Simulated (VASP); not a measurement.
Input of a VASP 6.6.1 run:

INCAR

```
SYSTEM = Sn
PREC     = Accurate       ! precision mode
ENCUT    = 520            ! plane-wave cutoff, eV
EDIFF    = 1E-6           ! SCF threshold, eV
ISMEAR   = 0              ! smearing method
SIGMA    = 0.1            ! smearing width, eV
LREAL    = .False.        ! projectors in reciprocal space
LASPH    = .True.         ! aspherical terms in the spheres
NELM     = 100            ! most SCF steps
ALGO     = Fast           ! electronic algorithm
ISIF     = 2              ! what is computed and relaxed
LWAVE    = .False.        ! write WAVECAR
LCHARG   = .True.         ! write CHGCAR
LELF     = .True.         ! ELF
LVHAR    = .True.       
NBANDS   = 21             ! bands
```

KPOINTS

```
regular mesh
0
Gamma
  16 16 16
  0 0 0
```

Contents of POSCAR:

```
Sn
1.0
   -2.7715162323      2.7715162323      1.4925658921
    2.7715162323     -2.7715162323      1.4925658921
    2.7715162323      2.7715162323     -1.4925658921
Sn
2
Direct
    0.0000000000      0.0000000000      0.0000000000
    0.7500000000      0.2500000000      0.5000000000
```

Potentials or basis: VASP PAW LDA potentials, release 64 (Sn_d).

Command:

```console
$ cat potpaw_LDA.64/Sn_d/POTCAR > POTCAR
$ mpirun -np 1 vasp_std > vasp.out
```

**Question.** Predict the pressure.

**Answer.** 11.0 GPa.

**Question.** What does it give for the band gap on the k mesh?

**Answer.** Zero (bands 14 and 15 overlap by 5.19 eV).

Caveat: the cell stands under pressure; spin-orbit coupling is left out, which moves the levels of the heavy elements.

The LDA single point behind this (2 atoms in its input) took 4.4 min (wall time) on one MPI rank of Intel Xeon Platinum 8259CL (Skylake/Cascade Lake). The host was shared, so the time is rough.
